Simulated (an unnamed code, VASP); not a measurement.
**SiPbO2 in VASP and in the unnamed code**

Contents of INCAR:

```
SYSTEM = SiPbO2
PREC     = Accurate       ! precision mode
ENCUT    = 600            ! plane-wave cutoff, eV
EDIFF    = 1E-6           ! SCF threshold, eV
ISMEAR   = 0              ! smearing method
SIGMA    = 0.1            ! smearing width, eV
LREAL    = .False.        ! projectors in reciprocal space
LASPH    = .True.         ! aspherical terms in the spheres
NELM     = 60             ! most SCF steps
ALGO     = Normal         ! electronic algorithm
ISIF     = 3              ! what is computed and relaxed
LWAVE    = .False.        ! write WAVECAR
LCHARG   = .False.        ! write CHGCAR
GGA      = PE             ! functional
IBRION   = 2              ! ionic algorithm
NSW      = 100            ! ionic steps
EDIFFG   = -0.01          ! ionic threshold
```

The input KPOINTS:

```
Automatic mesh
0
Gamma
  12 12 2
  0 0 0
```

POSCAR

```
SiPbO2
1.0
    2.8864455325      0.0000000000      0.0000000000
   -1.4432227663      2.4997351578      0.0000000000
    0.0000000000      0.0000000000     21.0061465788
Si Pb O
2 2 4
Direct
    0.6666666667      0.3333333333      0.0879799825
    0.3333333333      0.6666666667      0.5879799825
    0.6666666667      0.3333333333      0.3383535719
    0.3333333333      0.6666666667      0.8383535719
    0.3333333333      0.6666666667      0.1290842649
    0.0000000000      0.0000000000      0.0468702907
    0.6666666667      0.3333333333      0.6290842649
    0.0000000000      0.0000000000      0.5468702907
```

Input for the unnamed code:

```yaml
crystal:
  lattice:
    - [2.8864455325, 0.0, 0.0]
    - [-1.4432227663, 2.4997351578, 0.0]
    - [0.0, 0.0, 21.0061465788]
  atoms:
    - { symbol: Si, position: [0.6666666667, 0.3333333333, 0.0879799825] }
    - { symbol: Si, position: [0.3333333333, 0.6666666667, 0.5879799825] }
    - { symbol: Pb, position: [0.6666666667, 0.3333333333, 0.3383535719] }
    - { symbol: Pb, position: [0.3333333333, 0.6666666667, 0.8383535719] }
    - { symbol: O, position: [0.3333333333, 0.6666666667, 0.1290842649] }
    - { symbol: O, position: [0.0, 0.0, 0.0468702907] }
    - { symbol: O, position: [0.6666666667, 0.3333333333, 0.6290842649] }
    - { symbol: O, position: [0.0, 0.0, 0.5468702907] }
basis:
  ecutwfc: 420
kpoints:
  mp_grid: { grid: [12, 12, 2] }
hamiltonian:
  xc: pbe
scf:
  occupations: { method: gaussian, width: 0.1 }
output:
  forces: true
  stress: true
  eigenvalues: true
relax:
  adjacent_minimum: "off"
  f_tol: 0.01
  max_steps: 80
  cell: { stress_tol: 0.05 }
```

Alike in both runs: task relaxation of cell and atoms; functional PBE; k mesh 12 × 12 × 2; occupations gaussian, width 0.1 eV; no spin polarisation.

|  | VASP | unnamed code |
| --- | --- | --- |
| version | VASP 6.6.1 | unnamed code |
| potentials or method | VASP PAW PBE potentials, release 64 (Si, Pb_d, O) | scalar-relativistic, plane waves, PAW |
| plane-wave cutoff (eV) | 600 | 420 |
| valence electrons in the cell | 60 | 60 |

```csv
,VASP,unnamed code,unnamed code less VASP
"gap on the k mesh at the Fermi level, each at its own relaxed structure (eV)",none,none,-
relaxed volume (Å³/atom),19.10,19.98,+0.879
relaxed length of the cell vector where the two differ most in proportion (Å),21.003,21.991,+0.9871
```

A gap of «none» marks a metal or a gap that the smearing closes.

Neither program's run includes spin-orbit coupling.

Time and hardware:

|  | VASP | unnamed code |
| --- | --- | --- |
| wall time | not given | 12 min |
| run on | 1 core | 1 thread |
| processor | Intel Xeon Platinum 8259CL (Skylake/Cascade Lake) | AMD EPYC (Zen 3) |
| launch command | `mpirun -np 1 vasp_std > vasp.out` | `dft run input.yaml --threads 1 --pin off --max-ram 2560MiB --backend cpu --events-out ev --progress --plain --runs-dir out` |

Each run was timed once on a shared host, so it is rough. The unnamed code's time covers its whole relaxation, of 14 steps. The unnamed code was a development build.
